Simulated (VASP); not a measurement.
# Li8HCl8 (a cell with a defect) in VASP: notebook

Aim: see how the results for Li8HCl8 (a cell with a defect) move with the level of theory and the settings. Levels: PBEsol, PBEsol+D3(BJ). Tasks: single point.

All numbers are computed with VASP 6.6.1; they aren't measurements. Logs are shortened: lines on timing, memory, paths and dates and some standing lists are left out, and cuts for length are marked.

## (1) The cell of the first run

The cell holds a defect, 17 atoms: a = 7.165 Å, b = 7.165 Å, c = 7.165 Å, α = 60.00°, β = 60.00°, γ = 60.00°.

## (2) Single point, PBEsol, collinear spin

INCAR

```
SYSTEM = Li8HCl8
ALGO = Normal
EDIFF = 1E-6
ENCUT = 520
GGA = PS
ISIF = 2
ISMEAR = -1
ISPIN = 2
LASPH = .True.
LCHARG = .False.
LORBIT = 11
LREAL = Auto
LWAVE = .False.
MAGMOM = 0.091 0 0.091 0.091 0.091 0.091 0 0 0 0.091 0.091 0.091 0.091 0.091 0 0 0.091
NBANDS = 58
NELM = 150
PREC = Accurate
SIGMA = 0.05
```

KPOINTS

```
Automatic mesh
0
Gamma
  2 2 2
  0.5 0.5 0.5
```

POSCAR

```
Li8HCl8
1.0
    0.0000000000      5.0663550000      5.0663550000
    5.0663550000      0.0000000000      5.0663550000
    5.0663550000      5.0663550000      0.0000000000
Cl Li H
8 8 1
Direct
    0.7828380000      0.2147150000      0.2379070000
    0.2322970000      0.7415300000      0.7725320000
    0.2589400000      0.7441920000      0.2475720000
    0.7596110000      0.2639270000      0.7431580000
    0.2444280000      0.2758490000      0.7307970000
    0.7771210000      0.7704320000      0.2552400000
    0.2690120000      0.2343380000      0.2590380000
    0.7790990000      0.7226030000      0.7517960000
    0.9759210000      0.0242430000      0.9893790000
    0.4968550000      0.5146510000      0.4997050000
    0.9680320000      0.0141420000      0.5250960000
    0.4918010000      0.4979240000      0.0336200000
    0.0088230000      0.5036640000      0.9939010000
    0.4986890000      0.0052030000      0.4881260000
    0.4912180000      0.0003820000      0.0273340000
    0.9959570000      0.5204440000      0.5015820000
    0.6285010000      0.3915790000      0.3631470000
```

Potentials or basis: VASP PAW PBE potentials, release 64 (Cl, Li_sv, H).

Run with:

```bash
cat potpaw_PBE.64/Cl/POTCAR potpaw_PBE.64/Li_sv/POTCAR potpaw_PBE.64/H/POTCAR > POTCAR
mpirun -np 1 vasp_std > vasp.out
```

OUTCAR:

```text
SYSTEM = Li8HCl8
   EDIFF = 1E-6
   ENCUT = 520
   GGA = PS
   ISIF = 2
   ISMEAR = -1
   ISPIN = 2
   LASPH = .True.
   LORBIT = 11
   LREAL = Auto
   NELM = 150
   PREC = Accurate

 ion  position               nearest neighbor table
   1  0.783  0.215  0.238-  17 1.54   9 2.24  11 2.43  14 2.52  12 2.54  13 2.62
   2  0.232  0.742  0.773-  13 2.34  10 2.54   9 2.54  11 2.60
   3  0.259  0.744  0.248-  12 2.33  16 2.47  15 2.48  10 2.49
   4  0.760  0.264  0.743-   9 2.35  11 2.38  16 2.50  10 2.57
   5  0.244  0.276  0.731-  16 2.42  13 2.49  10 2.49  14 2.60
   6  0.777  0.770  0.255-   9 2.32  16 2.36  14 2.39  15 2.62
   7  0.269  0.234  0.259-  14 2.32  15 2.36  12 2.47
   8  0.779  0.723  0.752-  16 2.30  13 2.39  11 2.46  12 2.61
   9  0.976  0.024  0.989-   1 2.24   6 2.32   4 2.35   2 2.54
  10  0.497  0.515  0.500-  17 1.32   3 2.49   5 2.49   2 2.54   4 2.57
  11  0.968  0.014  0.525-   4 2.38   1 2.43   8 2.46   2 2.60
  12  0.492  0.498  0.034-   3 2.33   7 2.47   1 2.54   8 2.61
  13  0.009  0.504  0.994-   2 2.34   8 2.39   5 2.49   1 2.62
  14  0.499  0.005  0.488-   7 2.32   6 2.39   1 2.52   5 2.60
  15  0.491  0.000  0.027-   7 2.36   3 2.48   6 2.62
  16  0.996  0.520  0.502-   8 2.30   6 2.36   5 2.42   3 2.47   4 2.50
  17  0.629  0.392  0.363-  10 1.32   1 1.54

  LATTYP: Found a face centered cubic cell.
 ALAT       =    10.1327100000

  Lattice vectors:

 A1 = (   0.0000000000,   5.0663550000,   5.0663550000)
 A2 = (   5.0663550000,   0.0000000000,   5.0663550000)
 A3 = (   5.0663550000,   5.0663550000,   0.0000000000)

Analysis of symmetry for initial positions (statically):
=====================================================================
 Subroutine PRICEL returns:
 Original cell was already a primitive cell.

 Routine SETGRP: Setting up the symmetry group for a
 face centered cubic supercell.

 Subroutine GETGRP returns: Found  1 space group operations
 (whereof  1 operations were pure point group operations)
 out of a pool of 48 trial point group operations.

The static configuration has the point symmetry C_1 .

Analysis of symmetry for dynamics (positions and initial velocities):
=====================================================================
 Subroutine PRICEL returns:
 Original cell was already a primitive cell.

 Routine SETGRP: Setting up the symmetry group for a
 face centered cubic supercell.

 Subroutine GETGRP returns: Found  1 space group operations
 (whereof  1 operations were pure point group operations)
 out of a pool of 48 trial point group operations.

The dynamic configuration has the point symmetry C_1 .

Analysis of structural, dynamic, and magnetic symmetry:
=====================================================================
 Subroutine PRICEL returns:
 Original cell was already a primitive cell.

 Routine SETGRP: Setting up the symmetry group for a
 face centered cubic supercell.

 Subroutine GETGRP returns: Found  1 space group operations
 (whereof  1 operations were pure point group operations)
 out of a pool of 48 trial point group operations.

The overall configuration has the point symmetry C_1 .

 Subroutine INISYM returns: Found  1 space group operations
 (whereof  1 operations are pure point group operations),
 and found     1 'primitive' translations

----------------------------------------------------------------------------------------

                                     Primitive cell

  volume of cell :     260.0859

  direct lattice vectors                    reciprocal lattice vectors
     0.000000000  5.066355000  5.066355000    -0.098690281  0.098690281  0.098690281
     5.066355000  0.000000000  5.066355000     0.098690281 -0.098690281  0.098690281
     5.066355000  5.066355000  0.000000000     0.098690281  0.098690281 -0.098690281

  length of vectors
     7.164907953  7.164907953  7.164907953     0.170936581  0.170936581  0.170936581

  position of ions in fractional coordinates (direct lattice)
     0.782838000  0.214715000  0.237907000
     0.232297000  0.741530000  0.772532000
     0.258940000  0.744192000  0.247572000
     0.759611000  0.263927000  0.743158000
     0.244428000  0.275849000  0.730797000
     0.777121000  0.770432000  0.255240000
[... 9 lines left out ...]
     0.995957000  0.520444000  0.501582000
     0.628501000  0.391579000  0.363147000

  ion indices of the primitive-cell ions
   primitive index   ion index
                 1           1
                 2           2
                 3           3
                 4           4
                 5           5
                 6           6
[... 9 lines left out ...]
                16          16
                17          17

----------------------------------------------------------------------------------------

 KPOINTS: Automatic mesh

Automatic generation of k-mesh.
 Grid dimensions read from file:
 generate k-points for:    2    2    2

 Generating k-lattice:

  Cartesian coordinates                     Fractional coordinates (reciprocal lattice)
    -0.049345141  0.049345141  0.049345141     0.500000000  0.000000000  0.000000000
     0.049345141 -0.049345141  0.049345141     0.000000000  0.500000000  0.000000000
     0.049345141  0.049345141 -0.049345141     0.000000000  0.000000000  0.500000000

  Length of vectors
     0.085468291  0.085468291  0.085468291

  Shift w.r.t. Gamma in fractional coordinates (k-lattice)
     0.500000000  0.500000000  0.500000000

 Subroutine IBZKPT returns following result:
 ===========================================

 Found     16 irreducible k-points:

 Following reciprocal coordinates:
            Coordinates               Weight
  0.250000  0.250000  0.250000      2.000000
  0.250000  0.000000  0.000000      2.000000
  0.000000  0.000000 -0.250000      2.000000
  0.000000  0.250000  0.000000      2.000000
 -0.250000  0.250000  0.250000      2.000000
  0.250000 -0.250000  0.250000      2.000000
[... 8 lines left out ...]
  0.000000  0.250000  0.500000      2.000000
  0.500000  0.250000  0.000000      2.000000
   k-points           NKPTS =     16   k-points in BZ     NKDIM =     16   number of bands    NBANDS=     58
   number of dos      NEDOS =    301   number of ions     NIONS =     17
   total plane-waves  NPLWV = 157464
   dimension x,y,z NGX =    54 NGY =   54 NGZ =   54
   dimension x,y,z NGXF=   108 NGYF=  108 NGZF=  108
   ions per type =               8   8   1
   NGX,Y,Z   is equivalent  to a cutoff of  12.53, 12.53, 12.53 a.u.
   NGXF,Y,Z  is equivalent  to a cutoff of  25.06, 25.06, 25.06 a.u.
 SYSTEM =  Li8HCl8
   PREC   = accura    normal or accurate (medium, high low for compatibility)
   ISTART =      0    job   : 0-new  1-cont  2-samecut
   ICHARG =      2    charge: 1-file 2-atom 10-const
   ISPIN  =      2    spin polarized calculation?
   LNONCOLLINEAR =      F non collinear calculations
   LSORBIT =      F    spin-orbit coupling
   LASPH  =      T    aspherical Exc in radial PAW
   ENCUT  =  520.0 eV  38.22 Ry    6.18 a.u.  13.32 13.32 13.32*2*pi/ulx,y,z
   NELM   =    150;   NELMIN=  2; NELMDL= -5     # of ELM steps
   EDIFF  = 0.1E-05   stopping-criterion for ELM
   LREAL  =      T    real-space projection
   EDIFFG = 0.1E-04   stopping-criterion for IOM
   NSW    =      0    number of steps for IOM
   IBRION =     -1    ionic relax: 0-MD 1-quasi-New 2-CG
   NFREE  =      0    steps in history (QN), initial steepest desc. (CG)
   ISIF   =      2    stress and relaxation
   ISYM   =      2    0-nonsym 1-usesym 2-fastsym
   POTIM  = 0.5000    time-step for ionic-motion
   TEBEG  =    0.0;   TEEND  =   0.0 temperature during run
   PSTRESS=    0.0 pullay stress
   NELECT =      81.0000    total number of electrons
   NUPDOWN=      -1.0000    fix difference up-down
   EMIN   =  10.00;   EMAX   =-10.00  energy-range for DOS
   EFERMI =   0.00;   METHOD = LEGACY
   ISMEAR =    -1;   SIGMA  =   0.05  broadening in eV -4-tet -1-fermi 0-gaus
   EFERMI_NEDOS =   21; number of points for ismear=-14 and -15
   IALGO  =     38    algorithm
   IMIX   =      4    mixing-type and parameters
     AMIX     =   0.40;   BMIX     =  1.00
     AMIX_MAG =   1.60;   BMIX_MAG =  1.00
  volume/ion in A,a.u.               =      15.30       103.24
  Fermi-wavevector in a.u.,A,eV,Ry     =   1.109679  2.096990 16.754058  1.231389
  Thomas-Fermi vector in A             =   2.246222
   LORBIT       =     11    0 simple, 1 ext, 2 COOP (PROOUT), +10 PAW based schemes
   GGA     = PS    functional components
   LHFCALC =     F    Hartree Fock is set to
   AEXX    =    0.0000 exact exchange contribution
   IVDW    =     0    specifies the selected vdW correction
   LEPSILON=     F    determine dielectric tensor
   LRPA    =     F    only Hartree local field effects (RPA)
 spin polarized calculation
  energy-cutoff  :      520.00
  volume of cell :      260.09
 maximum number of plane-waves:      7015
 NGX is ok and might be reduce to    54

 number of electron      81.0000000 magnetization       0.9999450

 Free energy of the ion-electron system (eV)
  ---------------------------------------------------
  ext. energy  EPLUGINS =         0.00000000
  ---------------------------------------------------
  free energy    TOTEN  =       -59.84986895 eV

  energy without entropy =      -59.84986515  energy(sigma->0) =      -59.84986705

 E-fermi :   5.0711     XC(G=0):  -9.1114

 val. band max:        4.5481434478   @ k =   0.0000   0.5000  -0.2500
 cond. band min:       5.5778394982   @ k =   0.0000   0.0000  -0.2500
 fundamental gap:      1.0296960503
 Fermi energy:         5.0710711136

 spin component 1

 k-point     1 :       0.2500    0.2500    0.2500
  band No.  band energies     occupation
      1     -42.1360      1.00000
      2     -41.9902      1.00000
      3     -41.9591      1.00000
      4     -41.9562      1.00000
      5     -41.8864      1.00000
      6     -41.5216      1.00000
[... 44 lines left out ...]
     51       9.4871      0.00000
     52       9.8277      0.00000
[... 823 lines left out ...]
     51       9.9360      0.00000
     52      10.2392      0.00000
 Fermi energy:         5.0710711136

 spin component 2

 k-point     1 :       0.2500    0.2500    0.2500
  band No.  band energies     occupation
      1     -42.1361      1.00000
      2     -41.9903      1.00000
      3     -41.9590      1.00000
      4     -41.9561      1.00000
      5     -41.8864      1.00000
      6     -41.5216      1.00000
[... 44 lines left out ...]
     51       9.5517      0.00000
     52       9.8880      0.00000
[... 823 lines left out ...]
     51      10.0270      0.00000
     52      10.2609      0.00000
 [bands above 52 left out]

------------------------ aborting loop because EDIFF is reached ----------------------------------------

  FORCE on cell =-STRESS in cart. coord.  units (eV):
  Direction    XX          YY          ZZ          XY          YZ          ZX
  --------------------------------------------------------------------------------------
  -------------------------------------------------------------------------------------
  Total       13.6723698      2.4747297      1.8134831     -0.4314896      0.0782711      0.6937986
  in kB       84.2243236     15.2447920     11.1713909     -2.6580556      0.4821642      4.2739273
  external PRESSURE =      36.8801688 kB  Pullay stress =       0.0000000 kB

 VOLUME and BASIS-vectors are now :
 -----------------------------------------------------------------------------
  energy-cutoff  :      520.00
  volume of cell :      260.09
      direct lattice vectors                 reciprocal lattice vectors
     0.000000000  5.066355000  5.066355000    -0.098690281  0.098690281  0.098690281
     5.066355000  0.000000000  5.066355000     0.098690281 -0.098690281  0.098690281
     5.066355000  5.066355000  0.000000000     0.098690281  0.098690281 -0.098690281

 POSITION                                       TOTAL-FORCE (eV/Angst)
 -----------------------------------------------------------------------------------
      2.29314      5.17146      5.05396        -1.966847      0.264558      0.063596
      7.67078      5.09082      4.93375        -0.083545      0.060569      0.601947
      5.02463      2.56617      5.08222         0.174118      0.065153      0.402064
      5.10225      7.61356      5.18561        -0.013765     -0.260074     -0.342973
      5.10003      4.94084      2.63591        -0.320632      0.658233     -0.168391
      5.19642      5.23031      7.84045        -0.413996     -0.472042     -0.825234
[... 9 lines left out ...]
      5.17795      7.58706      7.68263        -0.241289      0.135251      0.002909
      3.82371      5.02404      5.16809        -0.892131     -0.253064      0.431845
 -----------------------------------------------------------------------------------
    total drift:                                0.006958     -0.002706      0.002071

  FREE ENERGIE OF THE ION-ELECTRON SYSTEM (eV)
  ---------------------------------------------------
  free  energy   TOTEN  =       -59.8498689514 eV

  energy  without entropy=      -59.8498651538  energy(sigma->0) =      -59.84986705

 total charge

# of ion       s       p       d       tot
------------------------------------------
    1        1.601   3.537   0.000   5.138
    2        1.580   3.565   0.000   5.145
    3        1.581   3.566   0.000   5.147
    4        1.580   3.570   0.000   5.150
    5        1.581   3.560   0.000   5.141
    6        1.581   3.576   0.000   5.158
[... 9 lines left out ...]
   16        2.014   0.053   0.000   2.067
   17        0.544   0.027   0.000   0.571
--------------------------------------------------
tot         29.324  28.991   0.000  58.315

 magnetization (x)

# of ion       s       p       d       tot
------------------------------------------
    1        0.028   0.162   0.000   0.190
    2        0.000   0.001   0.000   0.001
    3        0.002   0.012   0.000   0.014
    4        0.001   0.004   0.000   0.005
    5        0.001   0.005   0.000   0.005
    6        0.002   0.009   0.000   0.010
[... 9 lines left out ...]
   16       -0.000  -0.000   0.000  -0.000
   17        0.236   0.008   0.000   0.244
--------------------------------------------------
tot          0.301   0.286   0.000   0.588
```

It took 13 min on 1 thread of AMD EPYC 7R13 (Zen 3), shared host; peak memory 0.64 GiB.

Results:

```
Free energy                                           : -59.8499 eV
Largest force                                         : 3.994 eV/Å
Band gap on the k mesh                                : 1.03 eV
Net moment                                            : 1.00 μB per cell
Site moments                                          : Cl +0.19, +0.00, +0.01, -0.00 (each value once); Li +0.02, +0.10, -0.00, +0.00 (each value once); H +0.24 μB
Valence electrons inside the program's atomic spheres : Cl 5.14, 5.15, 5.16 (each value once); Li 2.08, 2.16, 2.05, 2.04, 2.07 (each value once); H 0.57
```

Forces on the atoms (eV/Å):
```
Cl  -1.967  0.265  0.064
Cl  -0.084  0.061  0.602
Cl   0.174  0.065  0.402
Cl  -0.014 -0.260 -0.343
Cl  -0.321  0.658 -0.168
Cl  -0.414 -0.472 -0.825
Cl   0.087 -0.399 -0.086
Cl   0.897 -0.366 -0.114
Li  -0.735  0.200  0.295
Li   3.989  0.046 -0.209
Li  -0.224  0.298  0.042
Li  -0.206 -0.257  0.108
Li  -0.030  0.085 -0.019
Li   0.206  0.290 -0.208
Li  -0.226 -0.097  0.025
Li  -0.241  0.135  0.003
H   -0.892 -0.253  0.432
```

Levels at points of the mesh, in eV from the valence-band top:
Spin up:
```
           k point  band 39  band 40  band 41  band 42  band 43  band 44
(0.25, 0.25, 0.25)    -3.71    -3.65    -0.46     3.01     3.14     3.36
```
Spin down:
```tsv
k point	band 38	band 39	band 40	band 41	band 42	band 43
(0.25, 0.25, 0.25)	-3.88	-3.70	-3.64	1.12	3.06	3.19
```

Caveat: the cutoff is under 1.25 times the usual one of these potentials, so pressure, stress and relaxed cells hold a basis-set (Pulay) error; the PAW data sets were made with another functional, which shifts forces and pressure a little.

## (3) Single point, PBEsol+D3(BJ), collinear spin

INCAR

```
SYSTEM = Li8HCl8
PREC = Accurate
ENCUT = 520
EDIFF = 1E-6
ISMEAR = -1
SIGMA = 0.05
LREAL = Auto
LASPH = .True.
NELM = 150
ALGO = Normal
ISIF = 2
LWAVE = .False.
LCHARG = .False.
ISPIN = 2
MAGMOM = 0.091 0 0.091 0.091 0.091 0.091 0 0 0 0.091 0.091 0.091 0.091 0.091 0 0 0.091
LORBIT = 11
GGA = PS
IVDW = 12
NBANDS = 58
```

KPOINTS is that of step 2.

POSCAR is that of step 2.

Potentials or basis: VASP PAW PBE potentials, release 64 (Cl, Li_sv, H).

Run with:

```bash
cat potpaw_PBE.64/Cl/POTCAR potpaw_PBE.64/Li_sv/POTCAR potpaw_PBE.64/H/POTCAR > POTCAR
mpirun -np 1 vasp_std > vasp.out
```

Wall time 12 min (1 thread of AMD EPYC 7R13 (Zen 3), shared host); peak memory 0.64 GiB.

It converged, with:

- Free energy: -62.9377 eV
- Largest force: 3.994 eV/Å
- Band gap on the k mesh: 1.03 eV
- Net moment: 1.00 μB per cell
- Site moments: Cl +0.19, +0.00, +0.01, -0.00 (each value once); Li +0.02, +0.10, -0.00, +0.00 (each value once); H +0.24 μB
- Valence electrons inside the program's atomic spheres: Cl 5.14, 5.15, 5.16 (each value once); Li 2.08, 2.16, 2.05, 2.04, 2.07 (each value once); H 0.57
- Dispersion energy per atom: -0.182 eV

Forces in eV/Å, atoms in the order of the input:
```
Cl  -1.966  0.266  0.065
Cl  -0.083  0.062  0.603
Cl   0.172  0.065  0.405
Cl  -0.015 -0.262 -0.343
Cl  -0.321  0.660 -0.169
Cl  -0.414 -0.471 -0.827
Cl   0.086 -0.400 -0.087
Cl   0.899 -0.367 -0.114
Li  -0.736  0.200  0.295
Li   3.988  0.047 -0.209
Li  -0.222  0.298  0.042
Li  -0.204 -0.258  0.109
Li  -0.030  0.086 -0.018
Li   0.205  0.290 -0.209
Li  -0.227 -0.097  0.024
Li  -0.241  0.135  0.002
H   -0.892 -0.253  0.432
```

Levels at points of the mesh, in eV from the valence-band top:
Spin up:
```tsv
k point	band 37	band 38	band 39	band 40	band 41	band 42	band 43	band 44	band 45	band 46
(0.25, 0.25, 0.25)	-3.93	-3.90	-3.71	-3.65	-0.46	3.01	3.14	3.36	3.46	3.65
```
Spin down:
```tsv
k point	band 37	band 38	band 39	band 40	band 41	band 42	band 43	band 44
(0.25, 0.25, 0.25)	-3.92	-3.88	-3.70	-3.64	1.12	3.06	3.19	3.45
```

Caveat: the cutoff is under 1.25 times the usual one of these potentials, so pressure, stress and relaxed cells hold a basis-set (Pulay) error; the PAW data sets were made with another functional, which shifts forces and pressure a little.
